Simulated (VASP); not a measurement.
Write the native input for VASP 6.6.1 that does the following.

```yaml
Task: single point
Functional: PBE
Potentials_or_basis: VASP PAW PBE potentials, release 64 (Ru_pv, C)
Cutoff: 600 eV
k_mesh: 8 × 8 × 5
Occupations: gaussian, width 0.2 eV
Spin: no spin polarisation
Dipole_correction: no
Further_INCAR_settings: ALGO = Normal; EDIFF = 1e-06; NBANDS = 23
```

The structure of Ru2C lies in POSCAR:

```
Ru2C
1.0
    3.1385427375      0.0000000000      0.0000000000
   -1.5692713688      2.7180577416      0.0000000000
    0.0000000000      0.0000000000      4.2810005582
Ru C
2 1
Direct
    0.3333333333      0.6666666667      0.2731712155
    0.6666666667      0.3333333333      0.7268287845
    0.0000000000      0.0000000000      0.5000000000
```

The cell was generated, and may not be a known phase.

One way to write it, as run:

INCAR

```
SYSTEM = Ru2C
PREC = Accurate
ENCUT = 600
EDIFF = 1E-6
ISMEAR = 0
SIGMA = 0.2
LREAL = .False.
LASPH = .True.
NELM = 120
ALGO = Normal
ISIF = 2
LWAVE = .False.
LCHARG = .True.
GGA = PE
LELF = .True.
LVHAR = .True.
NBANDS = 23
GGA_COMPAT = .False.
```

KPOINTS

```
Automatic mesh
0
Gamma
  8 8 5
  0 0 0
```

Potentials or basis: VASP PAW PBE potentials, release 64 (Ru_pv, C).

Run with:

```console
$ cat potpaw_PBE.64/Ru_pv/POTCAR potpaw_PBE.64/C/POTCAR > POTCAR
$ mpirun -np 1 vasp_std > vasp.out
```

It gave:

```
Pressure               : 0.6 GPa
Largest force          : 0.050 eV/Å
Band gap on the k mesh : zero (bands 16 and 17 overlap by 0.69 eV)
```

It took 53 s on 1 thread of Intel(R) Xeon(R) Processor (Emerald Rapids), on a shared host, peak memory 0.19 GiB.
